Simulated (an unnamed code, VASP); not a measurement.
**InSb in VASP and in the unnamed code**

POSCAR

```
InSb
1.0
    0.0000000000      3.2783744513      3.2783744513
    3.2783744513      0.0000000000      3.2783744513
    3.2783744513      3.2783744513      0.0000000000
In Sb
1 1
Direct
    0.0000000000      0.0000000000      0.0000000000
    0.2500000000      0.2500000000      0.2500000000
```

File INCAR.step1:

```
SYSTEM = InSb
  PREC = Accurate
  ENCUT = 550
  ISMEAR = -1
  SIGMA = 0.15
  LREAL = .FALSE.
  LASPH = .TRUE.
  NELM = 120
  GGA = PE
  ALGO = Normal
  EDIFF = 1E-5
  LWAVE = .TRUE.
  LCHARG = .FALSE.
  GGA_COMPAT = .FALSE.
  IBRION = 2
  ISIF = 3
  EDIFFG = -0.005
  NELMIN = 4
  NSW = 100
```

File INCAR.step2:

```
SYSTEM = InSb
  PREC = Accurate
  ENCUT = 550
  EDIFF = 1E-7
  ISMEAR = -1
  SIGMA = 0.15
  LREAL = .FALSE.
  LASPH = .TRUE.
  NELM = 120
  ALGO = Normal
  ISIF = 3
  LWAVE = .FALSE.
  LCHARG = .FALSE.
  METAGGA = R2SCAN
  LMIXTAU = .TRUE.
  IBRION = 2
  NSW = 80
  EDIFFG = -0.001
  ISTART = 1
  GGA_COMPAT = .FALSE.
  NELMIN = 4
```

File KPOINTS:

```
Automatic mesh
0
G
  12 12 12
  0 0 0
```

Input for the unnamed code:

```yaml
crystal:
  lattice:
    - [0.0, 3.2783744513, 3.2783744513]
    - [3.2783744513, 0.0, 3.2783744513]
    - [3.2783744513, 3.2783744513, 0.0]
  atoms:
    - { symbol: In, position: [0.0, 0.0, 0.0] }
    - { symbol: Sb, position: [0.25, 0.25, 0.25] }
basis:
  ecutwfc: 500
kpoints:
  mp_grid: { grid: [12, 12, 12] }
hamiltonian:
  xc: r2scan
scf:
  occupations: { method: fermi_dirac, width: 0.15 }
output:
  forces: true
  stress: true
  eigenvalues: true
relax:
  adjacent_minimum: "off"
  f_tol: 0.001
  max_steps: 60
  cell: { stress_tol: 0.01 }
```

Alike in both runs: task relaxation of cell and atoms; functional r2SCAN; k mesh 12 × 12 × 12; occupations fermi-dirac, width 0.15 eV; no spin polarisation.

|  | VASP | unnamed code |
| --- | --- | --- |
| version | VASP 6.6.1 | unnamed code |
| potentials or method | VASP PAW PBE potentials, release 64 (In_d, Sb) | scalar-relativistic, plane waves, PAW |
| plane-wave cutoff (eV) | 550 | 500 |
| valence electrons in the cell | 18 | 28 |

|  | VASP | unnamed code | unnamed code less VASP |
| --- | --- | --- | --- |
| gap on the k mesh at the Fermi level, each at its own relaxed structure (eV) | none | none | - |
| relaxed volume (Å³/atom) | 35.24 | 35.24 | -0.010 |
| relaxed length of the cell vector where the two differ most in proportion (Å) | 4.637 | 4.636 | -0.0004 |

VASP's potentials were made for PBE, not for r2SCAN. A gap of «none» marks a metal or a gap that the smearing closes. VASP's potentials hold 18 valence electrons a cell and the unnamed code's 28, so a difference there can come from the potentials and not from the codes.

Neither program's run includes spin-orbit coupling.

Run times:

|  | VASP | unnamed code |
| --- | --- | --- |
| wall time | not given | 52 s |
| run on | 1 core | 1 thread |
| processor | virtual AMD Turin | Arm Neoverse V1 |
| launch command | `mpirun -np 1 vasp_std > vasp.out` | `dft run input.yaml --threads 1 --pin off --max-ram 3072MiB --backend cpu --events-out ev --progress --plain --runs-dir out` |

Each run was timed once on a host shared with other jobs, which can slow it. The unnamed code's time covers its whole relaxation, of 2 steps. The unnamed code was a development build.
